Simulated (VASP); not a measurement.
## Mn: single point with LDA

Crystal: Mn.

```
Mn
1.0
     2.31563    0.00000    0.00000
     0.00000    2.31563    0.00000
     0.00000    0.00000    2.31563
Mn
1
Direct
  0.00000 0.00000 0.00000
```

This cell differs from its parent crystal: volume scaled by 1.12.

```yaml
Program: VASP 6.6.1
Task: single point
Functional: LDA
Potentials_or_basis: VASP PAW LDA potentials, release 64 (Mn_pv)
Cutoff: 520 eV
k_mesh: 16 × 16 × 16
Occupations: fermi-dirac, width 0.1 eV
Spin: no spin polarisation
```

The pressure is -22.0 GPa.

Levels at points of the mesh, in eV from the Fermi level:
```tsv
k point	band 3	band 4	band 5	band 6	band 7	band 8	band 9	band 10
(0.00, 0.00, 0.00)	-47.29	-7.72	-3.45	-3.45	1.55	1.55	1.55	19.80
(0.50, 0.00, 0.00)	-47.22	-3.49	-2.77	-0.88	-0.16	-0.16	1.71	6.33
(0.50, 0.50, 0.00)	-47.15	-4.62	-2.14	0.20	0.20	2.78	5.89	5.89
(0.50, 0.50, 0.50)	-47.87	-3.19	-3.19	-3.19	2.87	2.87	12.10	13.46
```

Wall time 10 s on 1 thread of AMD EPYC 9R45 96-Core Processor (Zen 5) (shared host), peak memory 0.1 GiB.

Caveat: the run has no spin polarisation. Spin polarisation is off, so any magnetic state and its effect on volume and gap are missing.
